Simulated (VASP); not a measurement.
**MnSi6: single point with PBE**

MnSi6:

```
Mn Si
1.0
     4.92162    0.00000    0.00000
     0.00000    4.92162    0.00000
     0.00000    0.00000    4.92162
Mn Si
1 6
Direct
  0.00000 0.00000 0.00000
  0.21000 0.50000 0.50000
  0.50000 0.21000 0.50000
  0.79000 0.50000 0.50000
  0.50000 0.79000 0.50000
  0.50000 0.50000 0.21000
  0.50000 0.50000 0.79000
```

The cell was generated, and may not be a known phase.

```
Program                : VASP 6.6.1
Task                   : single point
Functional             : PBE
Potentials or basis    : VASP PAW PBE potentials, release 64 (Mn_pv, Si)
Cutoff                 : 540 eV
k mesh                 : 4 × 4 × 4
Occupations            : gaussian, width 0.1 eV
Spin                   : collinear spin, ferromagnetic start
Starting moments       : [4.0, 0.0, 0.0, 0.0, 0.0, 0.0, 0.0] μB
Dipole correction      : no
Second try             : not_converged
Further INCAR settings : ALGO = All; EDIFF = 1e-06; NBANDS = 32
```

* Pressure: 64.2 GPa
* Largest force: 10.483 eV/Å
* Net moment: 4.44 μB per cell
* Site moments: Mn +4.37; Si -0.01 μB
* Valence electrons inside the program's atomic spheres: Mn 11.24; Si 2.05

Forces on the atoms (eV/Å):
```
Mn    0.000   0.000   0.000
Si  -10.483   0.000   0.000
Si    0.000 -10.483   0.000
Si   10.483   0.000   0.000
Si    0.000  10.483   0.000
Si    0.000   0.000 -10.483
Si    0.000   0.000  10.483
```

Levels at points of the mesh, in eV from the Fermi level:
Spin up:
| k point | band 17 | band 18 | band 19 | band 20 | band 21 | band 22 | band 23 | band 24 | band 25 | band 26 |
| --- | --- | --- | --- | --- | --- | --- | --- | --- | --- | --- |
| (0.00, 0.00, 0.00) | -3.05 | -3.05 | -0.94 | -0.55 | -0.55 | -0.55 | 0.18 | 0.18 | 0.18 | 3.40 |
| (0.50, 0.00, 0.00) | -3.34 | -3.15 | -2.54 | -1.09 | -0.75 | 0.27 | 0.27 | 2.00 | 3.52 | 3.52 |
| (0.50, 0.50, 0.00) | -3.03 | -3.03 | -1.35 | -1.35 | -1.30 | -0.15 | 0.65 | 1.04 | 3.28 | 3.71 |
| (0.50, 0.50, 0.50) | -3.17 | -3.17 | -2.27 | -2.11 | 1.04 | 1.04 | 2.66 | 2.66 | 2.66 | 3.28 |
Spin down:
| k point | band 13 | band 14 | band 15 | band 16 | band 17 | band 18 | band 19 | band 20 |
| --- | --- | --- | --- | --- | --- | --- | --- | --- |
| (0.00, 0.00, 0.00) | -4.06 | -0.66 | -0.66 | -0.66 | 0.02 | 0.27 | 0.27 | 0.27 |
| (0.50, 0.00, 0.00) | -3.93 | -2.03 | -1.95 | -0.80 | -0.51 | -0.51 | 0.45 | 0.76 |
| (0.50, 0.50, 0.00) | -4.60 | -1.55 | -1.36 | -1.36 | 0.55 | 0.58 | 0.68 | 0.92 |
| (0.50, 0.50, 0.50) | -4.51 | -2.16 | -1.39 | 0.77 | 0.77 | 0.77 | 0.78 | 0.78 |

It took 2.4 min on 4 MPI ranks on AMD EPYC 7571, with other jobs on the host, peak memory 0.33 GiB a rank.

Caveat: the cell stands under pressure; forces of over 1 eV/Å act on the atoms, so gaps and moduli don't describe the material at rest.
